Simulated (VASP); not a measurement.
# As2Se (P6_3/mmc) in VASP: a series of runs, part 2 of 2

VASP 6.6.1. Earlier steps stand in the parts before.

### Step 3. Single point, PBE

This run uses another cell than the first one, of 21.77 Å³/atom.

The input, INCAR:

```
SYSTEM = As2Se
PREC = Accurate ; ENCUT = 500
EDIFF = 1E-6 ; ISMEAR = 0
SIGMA = 0.2 ; LREAL = .False.
LASPH = .True. ; NELM = 120
ALGO = Normal ; ISIF = 2
LWAVE = .False. ; LCHARG = .False.
GGA = PE ; NBANDS = 25
GGA_COMPAT = .False.
```

The input, KPOINTS:

```
Automatic mesh
0
Gamma
  5 5 2
  0 0 0
```

The input, POSCAR:

```
As2Se
1.0
    3.7338470679      0.0000000000      0.0000000000
   -1.8669235339      3.2336064146      0.0000000000
    0.0000000000      0.0000000000     10.8200846048
As Se
4 2
Direct
    0.6666666667      0.3333333333      0.4293881929
    0.3333333333      0.6666666667      0.5706118071
    0.3333333333      0.6666666667      0.9293881929
    0.6666666667      0.3333333333      0.0706118071
    0.6666666667      0.3333333333      0.7500000000
    0.3333333333      0.6666666667      0.2500000000
```

Potentials or basis: VASP PAW PBE potentials, release 64 (As, Se).

Launch:

```console
$ cat potpaw_PBE.64/As/POTCAR potpaw_PBE.64/Se/POTCAR > POTCAR
$ mpirun -np 1 vasp_std > vasp.out
```

OUTCAR:

```text
SYSTEM = As2Se
   PREC = Accurate
   ENCUT = 500
   EDIFF = 1E-6
   ISMEAR = 0
   LREAL = .False.
   LASPH = .True.
   NELM = 120
   ISIF = 2
   GGA = PE

 ion  position               nearest neighbor table
   1  0.667  0.333  0.429-   2 2.64   2 2.64   2 2.64
   2  0.333  0.667  0.571-   1 2.64   1 2.64   1 2.64
   3  0.333  0.667  0.929-   4 2.64   4 2.64   4 2.64
   4  0.667  0.333  0.071-   3 2.64   3 2.64   3 2.64
   5  0.667  0.333  0.750-
   6  0.333  0.667  0.250-

  LATTYP: Found a hexagonal cell.
 ALAT       =     3.7338470679
 C/A-ratio  =     2.8978381835

  Lattice vectors:

 A1 = (   3.7338470679,   0.0000000000,   0.0000000000)
 A2 = (  -1.8669235339,   3.2336064146,   0.0000000000)
 A3 = (   0.0000000000,   0.0000000000,  10.8200846048)

Analysis of symmetry for initial positions (statically):
=====================================================================
 Subroutine PRICEL returns:
 Original cell was already a primitive cell.

 Routine SETGRP: Setting up the symmetry group for a
 hexagonal supercell.

 Subroutine GETGRP returns: Found 24 space group operations
 (whereof 12 operations were pure point group operations)
 out of a pool of 24 trial point group operations.

The static configuration has the point symmetry D_3d.
 The point group associated with its full space group is D_6h.

Analysis of symmetry for dynamics (positions and initial velocities):
=====================================================================
 Subroutine PRICEL returns:
 Original cell was already a primitive cell.

 Routine SETGRP: Setting up the symmetry group for a
 hexagonal supercell.

[... 113 lines left out ...]
   ISMEAR =     0;   SIGMA  =   0.20  broadening in eV -4-tet -1-fermi 0-gaus
   EFERMI_NEDOS =   21; number of points for ismear=-14 and -15
   IALGO  =     38    algorithm
   IMIX   =      4    mixing-type and parameters
     AMIX     =   0.40;   BMIX     =  1.00
     AMIX_MAG =   1.60;   BMIX_MAG =  1.00
  volume/ion in A,a.u.               =      21.77       146.93
  Fermi-wavevector in a.u.,A,eV,Ry     =   1.024315  1.935674 14.275511  1.049220
  Thomas-Fermi vector in A             =   2.158095
   LORBIT       =      0    0 simple, 1 ext, 2 COOP (PROOUT), +10 PAW based schemes
   GGA     = PE    functional components
   LHFCALC =     F    Hartree Fock is set to
   AEXX    =    0.0000 exact exchange contribution
   IVDW    =     0    specifies the selected vdW correction
   LEPSILON=     F    determine dielectric tensor
   LRPA    =     F    only Hartree local field effects (RPA)
 non-spin polarized calculation
 Gauss-broadening in eV      SIGMA  =   0.20
  energy-cutoff  :      500.00
  volume of cell :      130.64
 maximum number of plane-waves:      3334
 NGX is ok and might be reduce to    28

 number of electron      31.9999998 magnetization

 Free energy of the ion-electron system (eV)
  ---------------------------------------------------
  ext. energy  EPLUGINS =         0.00000000
  ---------------------------------------------------
  free energy    TOTEN  =       -24.47082874 eV

  energy without entropy =      -24.43888064  energy(sigma->0) =      -24.45485469

 E-fermi :   4.9592     XC(G=0): -10.0217

 val. band max:        4.9268009291   @ k =   0.0000   0.0000   0.5000
 cond. band min:       5.0499732109   @ k =   0.4000  -0.0000   0.0000
 fundamental gap:      0.1231722817
 Fermi energy:         4.9592007006

 k-point     1 :       0.0000    0.0000    0.0000
  band No.  band energies     occupation
      1     -10.0884      2.00000
      2      -9.1189      2.00000
      3      -8.8353      2.00000
      4      -6.7121      2.00000
      5      -4.3149      2.00000
      6      -2.1051      2.00000
[... 269 lines left out ...]
     24       9.3352      0.00000
     25      11.7843      0.00000

------------------------ aborting loop because EDIFF is reached ----------------------------------------

  FORCE on cell =-STRESS in cart. coord.  units (eV):
  Direction    XX          YY          ZZ          XY          YZ          ZX
  --------------------------------------------------------------------------------------
  -------------------------------------------------------------------------------------
  Total       -0.1144679     -0.1144679      0.0519101     -0.0000000     -0.0000000      0.0000000
  in kB       -1.4038474     -1.4038474      0.6366311     -0.0000000     -0.0000000      0.0000000
  external PRESSURE =      -0.7236879 kB  Pullay stress =       0.0000000 kB

 VOLUME and BASIS-vectors are now :
 -----------------------------------------------------------------------------
  energy-cutoff  :      500.00
  volume of cell :      130.64
      direct lattice vectors                 reciprocal lattice vectors
     3.733847068  0.000000000  0.000000000     0.267820289  0.154626116  0.000000000
    -1.866923534  3.233606415  0.000000000     0.000000000  0.309252232  0.000000000
     0.000000000  0.000000000 10.820084605     0.000000000  0.000000000  0.092420719

 POSITION                                       TOTAL-FORCE (eV/Angst)
 -----------------------------------------------------------------------------------
      1.86692      1.07787      4.64602        -0.000000     -0.000000     -0.066892
     -0.00000      2.15574      6.17407         0.000000      0.000000      0.066892
     -0.00000      2.15574     10.05606         0.000000      0.000000     -0.066892
      1.86692      1.07787      0.76403         0.000000     -0.000000      0.066892
      1.86692      1.07787      8.11506         0.000000     -0.000000      0.000000
     -0.00000      2.15574      2.70502        -0.000000      0.000000      0.000000
 -----------------------------------------------------------------------------------
    total drift:                               -0.000000      0.000000      0.000000

  FREE ENERGIE OF THE ION-ELECTRON SYSTEM (eV)
  ---------------------------------------------------
  free  energy   TOTEN  =       -24.4708287421 eV

  energy  without entropy=      -24.4388806399  energy(sigma->0) =      -24.45485469
```

stdout:

```text
POSCAR found type information on POSCAR AsSe
 POSCAR found :  2 types and       6 ions
 scaLAPACK will be used
 LDA part: xc-table for (Slater+PW92), standard interpolation
 POSCAR, INCAR and KPOINTS ok, starting setup
 FFT: planning ... GRIDC
 FFT: planning ... GRID_SOFT
 FFT: planning ... GRID
 WAVECAR not read
 entering main loop
```

Wall time 46 s (1 thread of Intel Xeon (Emerald Rapids), shared host); peak memory 0.24 GiB.

What came out:

```yaml
Free_energy: -24.4708 eV
Pressure: -0.1 GPa
Largest_force: 0.067 eV/Å
Band_gap_on_the_k_mesh: zero (bands 16 and 17 overlap by 0.86 eV)
```

Forces on the atoms (eV/Å):
```
As   0.000  0.000 -0.067
As   0.000  0.000  0.067
As   0.000  0.000 -0.067
As   0.000  0.000  0.067
Se   0.000  0.000  0.000
Se   0.000  0.000  0.000
```

Caveat: the k points lie up to 0.39 Å⁻¹ apart, too coarse for converged energies and pressures of a metal.

The gap in the log of VASP goes by the Fermi energy; the results here count the filled bands.